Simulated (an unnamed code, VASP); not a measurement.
**Two plane-wave programs on InGaO**

Contents of INCAR:

```
SYSTEM = InGaO
ALGO = Normal ; EDIFF = 1E-7
EDIFFG = -0.04 ; ENCUT = 600
GGA = PE ; IBRION = 2
ISIF = 3 ; ISMEAR = 0
LASPH = .TRUE. ; LCHARG = .FALSE.
LREAL = .FALSE. ; LWAVE = .FALSE.
NELM = 60 ; NSW = 90
PREC = Accurate ; SIGMA = 0.1
```

KPOINTS

```
k-points
0
G
  4 4 6
  0 0 0
```

POSCAR

```
InGaO
1.0
    4.1697775900      0.0000000000      0.0000000000
    0.0000000000      4.1697775900      0.0000000000
    0.0000000000      0.0000000000      3.1464325100
In Ga O
1 1 1
Direct
    0.0000000000      0.0000000000      0.5000000000
    0.5000000000      0.5000000000      0.5000000000
    0.0000000000      0.0000000000      0.0000000000
```

Input for the unnamed code:

```yaml
crystal:
  lattice:
    - [4.16977759, 0.0, 0.0]
    - [0.0, 4.16977759, 0.0]
    - [0.0, 0.0, 3.14643251]
  atoms:
    - { symbol: In, position: [0.0, 0.0, 0.5] }
    - { symbol: Ga, position: [0.5, 0.5, 0.5] }
    - { symbol: O, position: [0.0, 0.0, 0.0] }
basis:
  ecutwfc: 420
kpoints:
  mp_grid: { grid: [4, 4, 6] }
hamiltonian:
  xc: pbe
scf:
  occupations: { method: gaussian, width: 0.1 }
  lower_state_search: "off"
output:
  forces: true
  stress: true
  eigenvalues: true
relax:
  adjacent_minimum: "off"
  f_tol: 0.04
  max_steps: 70
  cell: { stress_tol: 0.4 }
```

Alike in both runs: task relaxation of cell and atoms; functional PBE; k mesh 4 × 4 × 6; occupations gaussian, width 0.1 eV; no spin polarisation.

```csv
,VASP,unnamed code
version,VASP 6.6.1,unnamed code
potentials or method,"VASP PAW PBE potentials, release 64 (In_d, Ga_d, O), cutoff 600 eV","scalar-relativistic, plane waves, PAW"
valence electrons in the cell,32,32
```

```tsv
	VASP	unnamed code	unnamed code less VASP
gap on the k mesh at the Fermi level, each at its own relaxed structure (eV)	none	none	-
relaxed volume (Å³/atom)	23.37	23.52	+0.150
relaxed length of the cell vector where the two differ most in proportion (Å)	4.137	4.152	+0.0151
```

A gap of «none» marks a metal or a gap that the smearing closes.

The k mesh is coarse, so the values compare programs but aren't converged. Noted on VASP's run: the volume moved by over 15 %.

How long it took:

|  | unnamed code | VASP |
| --- | --- | --- |
| wall time | 45 s | not given |
| run on | 1 thread | 1 core |
| processor | Intel Xeon at 2.7 GHz | Intel Xeon Platinum 8259CL (Skylake/Cascade Lake) |
| launch command | `dft run input.yaml --threads 1 --pin off --max-ram 2560MiB --backend cpu --events-out ev --progress --plain --runs-dir out` | `mpirun -np 1 vasp_std > vasp.out` |

Each time is that of a single run on a shared host, so it is rough. The unnamed code's time covers its whole relaxation, of 13 steps. The unnamed code was a development build.
